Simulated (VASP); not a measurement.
Sr4Ti5O12: single point with PBE

The system is Sr4Ti5O12, a slab with vacuum.

```
Sr Ti O
1.0
     5.52250    0.00000    0.00000
     0.00000    7.81000    0.00000
     0.00000    0.00000   15.14188
Sr Ti O
4 5 12
Cartesian
  0.0000 0.0000 1.0000
  2.5095 0.1471 3.8848
  0.0000 3.9050 1.0000
  2.5094 3.7580 3.8851
  2.7613 1.9525 1.0000
  -0.1565 1.9525 3.8275
  2.7613 5.8575 1.0000
  -0.1178 5.8575 3.7801
  2.6195 5.8579 6.2684
  4.4210 1.9525 1.6706
  1.4276 1.9525 2.2014
  2.7613 0.0000 1.0000
  1.1498 1.9524 4.9683
  3.8311 1.9525 4.6736
  -0.1577 -0.0721 3.4526
  4.4225 5.8575 1.6972
  1.4886 5.8575 2.3077
  2.7613 3.9050 1.0000
  1.1432 5.8575 5.2141
  3.8732 5.8576 4.9457
  -0.1576 3.9771 3.4528
```

| Quantity | Value |
| --- | --- |
| Program | VASP 6.6.1 |
| Task | single point |
| Functional | PBE |
| Potentials or basis | VASP PAW PBE potentials, release 64 (Sr_sv, Ti_sv, O) |
| Cutoff | 520 eV |
| k mesh | 3 × 2 × 1 |
| Occupations | fermi-dirac, width 0.05 eV |
| Spin | collinear spin |
| Starting moments | [0.0, 0.0, 0.0, 0.0, 0.0, 0.0, 0.0, 0.0, 1.0, 0.0, 0.0, 0.0, 0.0, 0.0, 0.0, 0.0, 0.0, 0.0, 0.0, 0.0, 0.0] μB |

```json
{"Largest force": "1.838 eV/Å", "Net moment": "-1.43 μB per cell", "Site moments": "Sr -0.02, +0.01, -0.01 (each value once); Ti -0.32, -0.00, -0.34, +0.13, +0.10; O -0.01, +0.01, +0.00, -0.00 (each value once) μB", "Valence electrons inside the program's atomic spheres": "Sr 8.08, 8.04 (each value once); Ti 10.51, 10.53, 10.45, 10.25, 10.39; O 5.08, 5.05, 5.03, 5.01, 5.04, 5.07 (each value once)"}
```

Forces on the atoms (eV/Å):
```
Sr   0.503  0.056  0.156
Sr   0.022  0.029  0.119
Sr   0.502 -0.056  0.159
Sr   0.021 -0.025  0.120
Ti  -0.225  0.002  0.639
Ti  -0.004  0.000 -0.001
Ti  -0.394 -0.002  1.795
Ti   0.018 -0.003 -0.212
Ti  -0.027 -0.012 -0.377
O    0.040  0.001  0.043
O   -0.056 -0.001 -0.008
O   -0.208 -0.111 -1.557
O   -0.003  0.001  0.028
O    0.006  0.000 -0.006
O   -0.013 -0.132  0.026
O    0.035  0.002  0.081
O   -0.004  0.001  0.007
O   -0.208  0.110 -1.557
O    0.411  0.005  0.223
O   -0.403  0.004  0.291
O   -0.013  0.130  0.029
```

Levels at points of the mesh, in eV from the Fermi level:
Spin up:
```tsv
k point	band 82	band 83	band 84	band 85	band 86	band 87	band 88	band 89
(0.00, 0.00, 0.00)	-2.66	-2.54	-2.09	-0.52	-0.05	0.04	0.51	0.63
(0.00, 0.50, 0.00)	-2.69	-2.59	-2.06	-0.49	-0.04	0.42	0.45	0.61
```
Spin down:
```csv
k point,band 84,band 85,band 86,band 87,band 88,band 89,band 90,band 91
"(0.00, 0.00, 0.00)",-2.09,-0.77,-0.45,-0.17,0.22,0.45,0.64,0.69
"(0.00, 0.50, 0.00)",-2.06,-0.49,-0.44,-0.42,0.22,0.64,0.70,0.88
```

Wall time 48 min on 1 thread of Oxide Virtual Turin-like Processor, with other jobs on the host, peak memory 1.1 GiB.

Caveat: the k points lie up to 0.40 Å⁻¹ apart; a moment this small can come from the mesh or the smearing; there is no dipole correction, which matters where the two faces differ; semilocal functionals often make such compounds metallic where correlation or magnetic order opens a gap, which also shifts bond lengths.
